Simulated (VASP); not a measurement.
Here is a VASP 6.6.1 calculation.

INCAR

```
SYSTEM = SnTe
PREC = Accurate
ENCUT = 600
EDIFF = 1E-7
ISMEAR = -1
SIGMA = 0.08
LREAL = .False.
LASPH = .True.
NELM = 80
ALGO = Normal
ISIF = 3
LWAVE = .False.
LCHARG = .False.
GGA = PE
IBRION = 2
NSW = 60
EDIFFG = -0.005
```

File KPOINTS:

```
Automatic mesh
0
Gamma
  12 12 12
  0 0 0
```

File POSCAR:

```
SnTe
1.0
    0.0000000000      3.1072325060      3.1072325060
    3.1072325060      0.0000000000      3.1072325060
    3.1072325060      3.1072325060      0.0000000000
Sn Te
1 1
Direct
    0.0000000000      0.0000000000      0.0000000000
    0.2500000000      0.2500000000      0.2500000000
```

Potentials or basis: VASP PAW PBE potentials, release 64 (Sn_d, Te).

The run is started by

```sh
$ cat potpaw_PBE.64/Sn_d/POTCAR potpaw_PBE.64/Te/POTCAR > POTCAR
$ mpirun -np 1 vasp_std > vasp.out
```

**Question.** Estimate the relaxed cell.

**Answer.** a = 5.101 Å, b = 5.101 Å, c = 5.101 Å, α = 60.00°, β = 60.00°, γ = 60.00°.

**Question.** What does it give for the band gap on the k mesh?

**Answer.** 0.08 eV (least direct gap 0.79 eV).

**Question.** Estimate the relaxed volume.

**Answer.** 46.93 Å³/atom.

Final structure:
```yaml
crystal:
  lattice:
    - [0.00000, 3.60716, 3.60716]
    - [3.60716, 0.00000, 3.60716]
    - [3.60716, 3.60716, 0.00000]
  atoms:
    - { symbol: Sn, position: [0.00000, 0.00000, 0.00000] }
    - { symbol: Te, position: [0.25000, 0.25000, 0.25000] }
```

Caveat: the volume moved by over 15 % at a fixed basis, so the end points are rough; semilocal functionals underestimate gaps, and a narrow one can read as zero; spin-orbit coupling is left out, which moves the levels of the heavy elements. A k mesh can miss the band edges.

Time and hardware: the PBE cell relaxation behind this (2 atoms in its input) needed 9.2 min on one MPI rank of Intel Xeon Platinum 8259CL (Skylake/Cascade Lake). The host was shared with other jobs.
